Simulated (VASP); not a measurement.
Al2Au: single point with LDA

Al2Au:

```xyz
3
Lattice="0.0000 2.9781 2.9781 2.9781 0.0000 2.9781 2.9781 2.9781 0.0000" Properties=species:S:1:pos:R:3 pbc="T T T"
Al    1.4890    1.4890    1.4890
Al    4.4671    4.4671    4.4671
Au    0.0000    0.0000    0.0000
```

| Item | Value |
| --- | --- |
| Program | VASP 6.6.1 |
| Task | single point |
| Functional | LDA |
| Potentials or basis | VASP PAW LDA potentials, release 64 (Al, Au) |
| Cutoff | 400 eV |
| k mesh | 12 × 12 × 12 |
| Occupations | gaussian, width 0.1 eV |
| Spin | no spin polarisation |
| Dipole correction | no |
| k mesh for the DOS | 18 × 18 × 18 |
| Occupations for the DOS | tetrahedron |
| Further INCAR settings | ALGO = Normal; EDIFF = 1e-06; NBANDS = 16 |

* Valence electrons inside the program's atomic spheres: Al 0.78; Au 10.05

Levels at points of the mesh, in eV from the Fermi level:
| k point | band 5 | band 6 | band 7 | band 8 | band 9 | band 10 | band 11 | band 12 | band 13 | band 14 |
| --- | --- | --- | --- | --- | --- | --- | --- | --- | --- | --- |
| (0.00, 0.00, 0.00) | -5.76 | -5.76 | 2.27 | 2.96 | 2.96 | 2.96 | 4.01 | 4.01 | 4.01 | 5.76 |
| (0.50, 0.00, 0.00) | -5.64 | -5.64 | -5.57 | 0.35 | 0.35 | 3.27 | 3.70 | 3.89 | 3.89 | 8.90 |
| (0.50, 0.50, 0.00) | -5.92 | -5.44 | -5.12 | -2.15 | -2.15 | 1.35 | 2.10 | 7.69 | 9.90 | 9.90 |

Run time: 2.3 min on 1 thread of Intel Xeon 8481C, on a shared host, peak memory 0.21 GiB.

Caveat: spin-orbit coupling is left out, which moves the levels of the heavy elements.
